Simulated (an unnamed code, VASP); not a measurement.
## Si2Br3 in VASP and in the unnamed code

```
Si Br
1.0
     7.61044    0.00000    0.00000
    -3.80522    6.59083    0.00000
     0.00000    0.00000    3.56686
Si Br
2 3
Direct
  0.33333 0.66667 0.50000
  0.66667 0.33333 0.50000
  0.50000 0.00000 0.00000
  0.00000 0.50000 0.00000
  0.50000 0.50000 0.00000
```

Alike in both runs: functional PBE; k mesh 6 × 6 × 10; occupations gaussian, width 0.1 eV; no spin polarisation.

The unnamed code relaxed the structure, and its values are those at the end. VASP's run is a single point on that final structure, the one shown.

|  | VASP | unnamed code |
| --- | --- | --- |
| version | VASP 6.6.1 | unnamed code |
| potentials or method | VASP PAW PBE potentials, release 64 (Si, Br) | scalar-relativistic, plane waves, PAW |
| plane-wave cutoff (eV) | 520 | 420 |
| valence electrons in the cell | 29 | 29 |

|  | VASP | unnamed code | unnamed code less VASP |
| --- | --- | --- | --- |
| gap on the k mesh at the Fermi level (eV) | none | none | - |
| pressure (GPa) | 0.0 | 0.0 | 0.00 |

A gap of «none» marks a metal or a gap that the smearing closes. The functional is the same, so the differences come from potentials, cutoffs and numerics. The unnamed code's warnings: xc potential rough in thin density.

Time and hardware:

|  | VASP | unnamed code |
| --- | --- | --- |
| wall time | not given | 54 s |
| run on | 1 core | 1 thread |
| processor | Intel Xeon Platinum 8488C (Sapphire Rapids) | Intel Xeon at 2.5 GHz (Skylake/Cascade Lake) |
| launch command | `mpirun -np 1 vasp_std > vasp.out` | `dft run input.yaml --threads 1 --pin off --max-ram 2560MiB --backend cpu --events-out ev --progress --plain --runs-dir out` |

Each time is that of a single run on a host shared with other jobs, which can slow it. The unnamed code's time covers its whole relaxation, of 3 steps. The unnamed code was a development build.
